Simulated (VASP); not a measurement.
# Cs (Cmmm) in VASP: single point with PBE

Aim: the single point of Cs with PBE.

Program: VASP 6.6.1. These are calculated values, not measurements. Logs are shortened: lines on timing, memory, paths and dates and some standing lists are left out, and cuts for length are marked.

## Step 1: The cell of the first run

Symmetry: Cmmm, No. 65, orthorhombic system. The conventional cell has a = 6.995 Å, b = 7.208 Å, c = 5.021 Å, α = 90.00°, β = 90.00°, γ = 90.00°.

## Step 2: Single point, PBE (xy shear strain of +3 %)

Contents of INCAR:

```
SYSTEM = Cs
ALGO = Normal
EDIFF = 1E-7
ENCUT = 520
GGA = PE
ISIF = 2
ISMEAR = -1
LASPH = .TRUE.
LCHARG = .TRUE.
LELF = .TRUE.
LREAL = .FALSE.
LVHAR = .TRUE.
LWAVE = .FALSE.
NBANDS = 10
NELM = 80
PREC = Accurate
SIGMA = 0.05
```

Contents of KPOINTS:

```
k-points
0
G
  11 11 11
  0 0 0
```

Contents of POSCAR:

```
Cs
1.0
    5.0212038749      0.0753180581      0.0000000000
    0.0753180581      5.0212038749      0.0000000000
    0.0000000000      0.0000000000      5.0212038749
Cs
1
Direct
    0.0000000000      0.0000000000      0.0000000000
```

Potentials or basis: VASP PAW PBE potentials, release 64 (Cs_sv).

Launch:

```bash
$ cat potpaw_PBE.64/Cs_sv/POTCAR > POTCAR
$ mpirun -np 1 vasp_std > vasp.out
```

OUTCAR:

```text
SYSTEM = Cs
   EDIFF = 1E-7
   ENCUT = 520
   GGA = PE
   ISIF = 2
   ISMEAR = -1
   LASPH = .TRUE.
   LREAL = .FALSE.
   NELM = 80
   PREC = Accurate

 ion  position               nearest neighbor table
   1  0.000  0.000  0.000-

  LATTYP: Found a base centered orthorhombic cell.
 ALAT       =     6.9945388001
 B/A-ratio  =     1.0304568528
 C/A-ratio  =     0.7178749048

  Lattice vectors:

 A1 = (  -0.0753180581,  -5.0212038749,   0.0000000000)
 A2 = (   5.0212038749,   0.0753180581,   0.0000000000)
 A3 = (   0.0000000000,   0.0000000000,   5.0212038749)

Analysis of symmetry for initial positions (statically):
=====================================================================
 Subroutine PRICEL returns:
 Original cell was already a primitive cell.

 Routine SETGRP: Setting up the symmetry group for a
 base centered orthorhombic supercell.

 Subroutine GETGRP returns: Found  8 space group operations
 (whereof  8 operations were pure point group operations)
 out of a pool of  8 trial point group operations.

The static configuration has the point symmetry D_2h.

Analysis of symmetry for dynamics (positions and initial velocities):
=====================================================================
 Subroutine PRICEL returns:
 Original cell was already a primitive cell.

 Routine SETGRP: Setting up the symmetry group for a
 base centered orthorhombic supercell.

 Subroutine GETGRP returns: Found  8 space group operations
 (whereof  8 operations were pure point group operations)
 out of a pool of  8 trial point group operations.

The dynamic configuration has the point symmetry D_2h.

 Subroutine INISYM returns: Found  8 space group operations
 (whereof  8 operations are pure point group operations),
 and found     1 'primitive' translations

----------------------------------------------------------------------------------------

                                     Primitive cell

  volume of cell :     126.5686

  direct lattice vectors                    reciprocal lattice vectors
     5.021203875  0.075318058  0.000000000     0.199200247 -0.002988004  0.000000000
     0.075318058  5.021203875  0.000000000    -0.002988004  0.199200247  0.000000000
     0.000000000  0.000000000  5.021203875     0.000000000  0.000000000  0.199155427

  length of vectors
     5.021768729  5.021768729  5.021203875     0.199222655  0.199222655  0.199155427

  position of ions in fractional coordinates (direct lattice)
[... 82 lines left out ...]
   NFREE  =      0    steps in history (QN), initial steepest desc. (CG)
   ISIF   =      2    stress and relaxation
   ISYM   =      2    0-nonsym 1-usesym 2-fastsym
   POTIM  = 0.5000    time-step for ionic-motion
   TEBEG  =    0.0;   TEEND  =   0.0 temperature during run
   PSTRESS=    0.0 pullay stress
   NELECT =       9.0000    total number of electrons
   NUPDOWN=      -1.0000    fix difference up-down
   EMIN   =  10.00;   EMAX   =-10.00  energy-range for DOS
   EFERMI =   0.00;   METHOD = LEGACY
   ISMEAR =    -1;   SIGMA  =   0.05  broadening in eV -4-tet -1-fermi 0-gaus
   EFERMI_NEDOS =   21; number of points for ismear=-14 and -15
   IALGO  =     38    algorithm
   IMIX   =      4    mixing-type and parameters
     AMIX     =   0.40;   BMIX     =  1.00
     AMIX_MAG =   1.60;   BMIX_MAG =  1.00
  volume/ion in A,a.u.               =     126.57       854.13
  Fermi-wavevector in a.u.,A,eV,Ry     =   0.678235  1.281679  6.258722  0.460003
  Thomas-Fermi vector in A             =   1.756079
   LORBIT       =      0    0 simple, 1 ext, 2 COOP (PROOUT), +10 PAW based schemes
   GGA     = PE    functional components
   LHFCALC =     F    Hartree Fock is set to
   AEXX    =    0.0000 exact exchange contribution
   IVDW    =     0    specifies the selected vdW correction
   LEPSILON=     F    determine dielectric tensor
   LRPA    =     F    only Hartree local field effects (RPA)
 non-spin polarized calculation
  energy-cutoff  :      520.00
  volume of cell :      126.57
 maximum number of plane-waves:      3429
 NGX is ok and might be reduce to    40
   NGX = 19   NGY = 19   NGZ = 19

 number of electron       8.9999999 magnetization

 Free energy of the ion-electron system (eV)
  ---------------------------------------------------
  ext. energy  EPLUGINS =         0.00000000
  ---------------------------------------------------
  free energy    TOTEN  =        -0.76303747 eV

  energy without entropy =       -0.75358936  energy(sigma->0) =       -0.75831341

 E-fermi :   0.2608     XC(G=0):  -5.1601

 val. band max:        0.2526551688   @ k =   0.3636   0.2727   0.1818
 cond. band min:       0.2632178709   @ k =   0.3636   0.1818   0.2727
 fundamental gap:      0.0105627022
 Fermi energy:         0.2608443710

 k-point     1 :       0.0000    0.0000    0.0000
  band No.  band energies     occupation
      1     -23.7993      2.00000
      2     -10.5329      2.00000
      3     -10.5319      2.00000
      4     -10.5309      2.00000
      5      -1.3325      2.00000
      6       1.6034      0.00000
      7       1.6064      0.00000
      8       4.4599      0.00000
      9       4.4640      0.00000
     10       4.4861      0.00000
[... 287 lines left out ...]
 k-point    24 :      -0.1818    0.1818    0.0000
  band No.  band energies     occupation
      1     -23.7956      2.00000
      2     -10.5767      2.00000
      3     -10.5736      2.00000
      4     -10.5239      2.00000
      5      -0.8084      2.00000
      6       1.7184      0.00000
      7       1.7531      0.00000
      8       3.1515      0.00000
      9       3.7436      0.00000
     10       4.0914      0.00000

 [... further k-points ...]

------------------------ aborting loop because EDIFF is reached ----------------------------------------

  FORCE on cell =-STRESS in cart. coord.  units (eV):
  Direction    XX          YY          ZZ          XY          YZ          ZX
  --------------------------------------------------------------------------------------
  -------------------------------------------------------------------------------------
  Total        0.0131311      0.0131311      0.0129857      0.0184837      0.0000000      0.0000000
  in kB        0.1662214      0.1662214      0.1643799      0.2339778      0.0000000      0.0000000
  external PRESSURE =       0.1656075 kB  Pullay stress =       0.0000000 kB

 VOLUME and BASIS-vectors are now :
 -----------------------------------------------------------------------------
  energy-cutoff  :      520.00
  volume of cell :      126.57
      direct lattice vectors                 reciprocal lattice vectors
     5.021203875  0.075318058  0.000000000     0.199200247 -0.002988004  0.000000000
     0.075318058  5.021203875  0.000000000    -0.002988004  0.199200247  0.000000000
     0.000000000  0.000000000  5.021203875     0.000000000  0.000000000  0.199155427

 POSITION                                       TOTAL-FORCE (eV/Angst)
 -----------------------------------------------------------------------------------
      0.00000      0.00000      0.00000        -0.000000      0.000000      0.000000
 -----------------------------------------------------------------------------------
    total drift:                               -0.000000     -0.000000     -0.000000

  FREE ENERGIE OF THE ION-ELECTRON SYSTEM (eV)
  ---------------------------------------------------
  free  energy   TOTEN  =        -0.7630374695 eV

  energy  without entropy=       -0.7535893569  energy(sigma->0) =       -0.75831341
```

OSZICAR:

```text
N       E                     dE             d eps       ncg     rms          rms(c)
DAV:   1     0.542407747933E+02    0.54241E+02   -0.28236E+03  4320   0.616E+02
DAV:   2     0.490988726794E+01   -0.49331E+02   -0.48135E+02  5792   0.105E+02
DAV:   3    -0.678251514593E+00   -0.55881E+01   -0.55807E+01  5002   0.417E+01
DAV:   4    -0.762507284901E+00   -0.84256E-01   -0.84240E-01  5440   0.614E+00
DAV:   5    -0.762962232880E+00   -0.45495E-03   -0.45493E-03  6128   0.428E-01    0.145E-01
DAV:   6    -0.762708462106E+00    0.25377E-03   -0.15237E-03  5732   0.182E-01    0.103E-01
DAV:   7    -0.762975468487E+00   -0.26701E-03   -0.47399E-03  5750   0.331E-01    0.446E-02
DAV:   8    -0.763029252394E+00   -0.53784E-04   -0.15497E-04  4980   0.791E-02    0.693E-03
DAV:   9    -0.763037130939E+00   -0.78785E-05   -0.87934E-06  5188   0.136E-02    0.484E-03
DAV:  10    -0.763037123205E+00    0.77340E-08   -0.26365E-06  4834   0.829E-03    0.102E-03
DAV:  11    -0.763037349736E+00   -0.22653E-06   -0.59563E-08  4964   0.131E-03    0.426E-04
DAV:  12    -0.763037478509E+00   -0.12877E-06   -0.34157E-08  4300   0.852E-04    0.491E-05
DAV:  13    -0.763037469475E+00    0.90338E-08   -0.10015E-09  2416   0.162E-04
   1 F= -.76303747E+00 E0= -.75831341E+00  d E =-.944811E-02
```

stdout:

```text
POSCAR found type information on POSCAR Cs
 POSCAR found :  1 types and       1 ions
 scaLAPACK will be used
 LDA part: xc-table for (Slater+PW92), standard interpolation
 POSCAR, INCAR and KPOINTS ok, starting setup
 FFT: planning ... GRIDC
 FFT: planning ... GRID_SOFT
 FFT: planning ... GRID
 WAVECAR not read
 entering main loop
```

It took 4.2 min on 1 thread of Intel Xeon 8259CL, shared host; peak memory 0.42 GiB.

Results:

```yaml
Free_energy: -0.7630 eV
Pressure: 0.0 GPa
Band_gap_on_the_k_mesh: zero (an odd number of electrons rules out a gap without spin polarisation)
```

Caveat: the cell differs from its parent crystal (xy shear strain of +3 %); spin-orbit coupling is left out, which moves the levels of the heavy elements.
